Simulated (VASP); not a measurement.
Input of a VASP 6.6.1 run:

Contents of INCAR:

```
PREC     = Accurate       # precision mode
ENCUT    = 600            # plane-wave cutoff, eV
EDIFF    = 1E-6           # SCF threshold, eV
ISMEAR   = -1             # smearing method
SIGMA    = 0.05           # smearing width, eV
LREAL    = False          # projectors in reciprocal space
LASPH    = True           # aspherical terms in the spheres
NELM     = 80             # most SCF steps
ALGO     = Normal         # electronic algorithm
ISIF     = 3              # what is computed and relaxed
LWAVE    = False          # write WAVECAR
LCHARG   = False          # write CHGCAR
GGA      = PE             # functional
IBRION   = 2              # ionic algorithm
NSW      = 60             # ionic steps
EDIFFG   = -0.005         # ionic threshold
PSTRESS  = 2100.0
```

KPOINTS

```
Automatic mesh
0
Gamma
  15 15 15
```

File POSCAR:

```
CoSi
1.0
    0.0000000000      2.0349009838      2.0349009838
    2.0349009838      0.0000000000      2.0349009838
    2.0349009838      2.0349009838      0.0000000000
Co Si
1 1
Direct
    0.0000000000      0.0000000000      0.0000000000
    0.2500000000      0.2500000000      0.2500000000
```

Potentials or basis: VASP PAW PBE potentials, release 64 (Co, Si).

Launch:

```bash
$ cat potpaw_PBE.64/Co/POTCAR potpaw_PBE.64/Si/POTCAR > POTCAR
$ mpirun -np 1 vasp_std > vasp.out
```

(1) What does it give for the space group after relaxing (to 0.1 Å)?

(2) Predict the relaxed cell.

Answers

(1) F-43m (No. 216).

(2) a = 2.960 Å, b = 2.960 Å, c = 2.960 Å, α = 60.00°, β = 60.00°, γ = 60.00°.

Caveat: the cell is relaxed towards a set pressure, so the run minimises the enthalpy, not the energy; the run has no spin polarisation.

The PBE cell relaxation behind this (2 atoms in its input) took 2.5 min of wall time on one MPI rank of Intel Xeon 8259CL. The host was shared with other jobs.
